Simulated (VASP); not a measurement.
Wanted: the native input for a VASP 6.6.1 run.

```yaml
Task: single point
Functional: PBE
Potentials_or_basis: VASP PAW PBE potentials, release 64 (Sc_sv, P, Se)
Cutoff: 400 eV
k_mesh: 3 × 4 × 3
Occupations: fermi-dirac, width 0.1 eV
Spin: no spin polarisation
Dipole_correction: no
Further_INCAR_settings: ALGO = Normal; EDIFF = 1e-06; NBANDS = 31
```

The structure of ScPSe lies in POSCAR:

```
ScPSe
1.0
    0.0000000000      0.0000000000      4.9039960000
    3.5216000000      0.0000000000      0.0000000000
    1.7608000000      6.2711330000     -2.4519980000
Sc P Se
2 2 2
Direct
    0.6176081911      0.8822264169      0.2358277204
    0.3789888226      0.1182902646      0.7616929828
    0.2246671273      0.4973247665      0.0010859282
    0.7797329179      0.4994680804      0.0010502089
    0.2114428541      0.7895206733      0.4230060182
    0.7891308532      0.2116273867      0.5777050176
```

These files were run (other wordings do the same):

INCAR

```
  PREC = Accurate
  ENCUT = 400
  EDIFF = 1E-6
  ISMEAR = -1
  SIGMA = 0.1
  LREAL = False
  LASPH = True
  NELM = 120
  ALGO = Normal
  ISIF = 2
  LWAVE = False
  LCHARG = False
  GGA = PE
  NBANDS = 31
  GGA_COMPAT = False
```

KPOINTS

```
regular mesh
0
Gamma
  3 4 3
```

Potentials or basis: VASP PAW PBE potentials, release 64 (Sc_sv, P, Se).

Command:

```console
$ cat potpaw_PBE.64/Sc_sv/POTCAR potpaw_PBE.64/P/POTCAR potpaw_PBE.64/Se/POTCAR > POTCAR
$ mpirun -np 1 vasp_std > vasp.out
```

It gave:

```json
{
  "Pressure": "7.9 GPa",
  "Largest force": "1.589 eV/Å",
  "Band gap on the k mesh": "zero (bands 22 and 23 overlap by 1.26 eV)"
}
```

Caveat: the k points lie up to 0.46 Å⁻¹ apart, too coarse for converged energies and pressures of a metal; forces of over 1 eV/Å act on the atoms, so gaps and moduli don't describe the material at rest.

Run time: 51 s on 1 thread of Intel Xeon 8481C, with other jobs on the host, peak memory 0.2 GiB.
